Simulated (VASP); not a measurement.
B2SbAs, 4 atoms in the cell. Symmetry: R3m, No. 160, trigonal system. The conventional cell has a = 3.555 Å, b = 3.555 Å, c = 17.436 Å, α = 90.00°, β = 90.00°, γ = 120.00°. As (site symmetry 3m) has 4 B at 2.06 to 2.16 Å within 2.7 Å. Sb (site symmetry 3m) has 4 B at 2.21 to 2.28 Å within 2.9 Å. Within 2.9 Å of B (site symmetry 3m) lie 3 As at 2.16 Å and 1 Sb at 2.28 Å. Within 2.7 Å of B (site symmetry 3m) lie 1 As at 2.06 Å and 3 Sb at 2.21 Å. 

```yaml
Program: VASP 6.6.1
Task: G0W0 quasiparticle levels
Functional: r2SCAN
Potentials_or_basis: VASP PAW PBE potentials, release 64 (As_GW, Sb_d_GW, B_GW)
Cutoff: 500 eV
k_mesh: 4 × 4 × 4
Occupations: gaussian, width 0.01 eV
Spin: no spin polarisation
Dipole_correction: no
GW_scheme: G0W0
GW_iterations: 1
Cutoff_of_the_response_function: 150
Frequency_points: 96
Empty_bands: 84
Further_INCAR_settings: ALGO = EVGW0; EDIFF = 1e-08; NBANDS = 97
```

Potentials or basis: VASP PAW PBE potentials, release 64 (As_GW, Sb_d_GW, B_GW).

Command:

```bash
$ cat potpaw_PBE.64/As_GW/POTCAR potpaw_PBE.64/Sb_d_GW/POTCAR potpaw_PBE.64/B_GW/POTCAR > POTCAR
$ cp INCAR.step1 INCAR
$ mpirun -np 1 vasp_std > vasp.out
$ cp INCAR.step2 INCAR
$ mpirun -np 1 vasp_std > vasp.out
$ cp INCAR.step3 INCAR
$ mpirun -np 1 vasp_std > vasp.out
```

Hardware: 1 thread of Intel Xeon 8259CL (shared host).

**Question.** How long does it take, and how much memory?

**Answer.** It took 27 min on 1 thread of Intel Xeon 8259CL, on a shared host, peak memory 1 GiB. Counts: k points 13.
